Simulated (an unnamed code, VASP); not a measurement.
**One calculation of Pd, two programs**

INCAR

```
  PREC = Accurate
  ENCUT = 520
  EDIFF = 1E-6
  ISMEAR = -1
  SIGMA = 0.05
  LREAL = F
  LASPH = T
  NELM = 150
  ALGO = Normal
  ISIF = 2
  LWAVE = F
  LCHARG = F
  ISPIN = 2
  MAGMOM = 0.15 0.15
  LORBIT = 11
  LMAXMIX = 4
  GGA = PE
  NBANDS = 21
```

KPOINTS

```
regular mesh
0
Gamma
  14 14 7
```

File POSCAR:

```
Pd
1.0
    2.8735220749      0.0000000000      0.0000000000
   -1.4367610374      2.4885431152      0.0000000000
    0.0000000000      0.0000000000      4.7783142005
Pd
2
Direct
    0.6666666667      0.3333333333      0.7500000000
    0.3333333333      0.6666666667      0.2500000000
```

Input for the unnamed code:

```yaml
crystal:
  lattice:
    - [2.8735220749, 0.0, 0.0]
    - [-1.4367610374, 2.4885431152, 0.0]
    - [0.0, 0.0, 4.7783142005]
  atoms:
    - { symbol: Pd, position: [0.6666666667, 0.3333333333, 0.75], spin: 0.15 }
    - { symbol: Pd, position: [0.3333333333, 0.6666666667, 0.25], spin: 0.15 }
magnetization:
  spin_polarized: true
kpoints:
  mp_grid: { grid: [14, 14, 7] }
scf:
  occupations: { method: fermi_dirac, width: 0.05 }
  lower_state_search: "off"
hamiltonian:
  xc: pbe
  pseudopotentials: { kind: paw }
output:
  forces: true
  stress: true
  eigenvalues: true
  write_density: true
  write_potential: true
  elf: true
  volumetric_format: npy
```

Change from the starting cell: volume scaled by 1.1, start moments a quarter as large, PAW files.

Alike in both runs: task single point; functional PBE; k mesh 14 × 14 × 7; occupations fermi-dirac, width 0.05 eV; collinear spin.

|  | VASP | unnamed code |
| --- | --- | --- |
| version | VASP 6.6.1 | unnamed code |
| potentials or method | VASP PAW PBE potentials, release 64 (Pd) | PAW with the unnamed code's default frozen-core files, scalar-relativistic |
| plane-wave cutoff (eV) | 520 | 420 |
| valence electrons in the cell | 20 | 36 |

The unnamed code gave:

| Quantity | Value |
| --- | --- |
| pressure (GPa) | -12.6 |
| net moment per atom (μB) | 0.42 |
| size of the moment on the site where the two differ most (μB) | 0.43 |

Question: Estimate VASP's values.

Answer: Pressure (GPa): -12.8; net moment per atom (μB): 0.42; size of the moment on the site where the two differ most (μB): 0.42.

Site moments also hang on the region over which each program counts them. VASP's potentials hold 20 valence electrons a cell and the unnamed code's 36, so a difference there can come from the potentials and not from the codes.

Run times:

|  | unnamed code | VASP |
| --- | --- | --- |
| wall time | 12 s | not given |
| run on | 1 thread | 1 core |
| processor | Arm Neoverse V2 | Intel Xeon Platinum 8488C (Sapphire Rapids) |
| launch command | `dft run input.yaml --threads 1 --pin off --max-ram 3072MiB --backend cpu --events-out ev --progress --plain --runs-dir out` | `mpirun -np 1 vasp_std > vasp.out` |

Each run was timed once on a shared host, so it is rough. A time includes anything else that the run computed. The unnamed code was a development build.
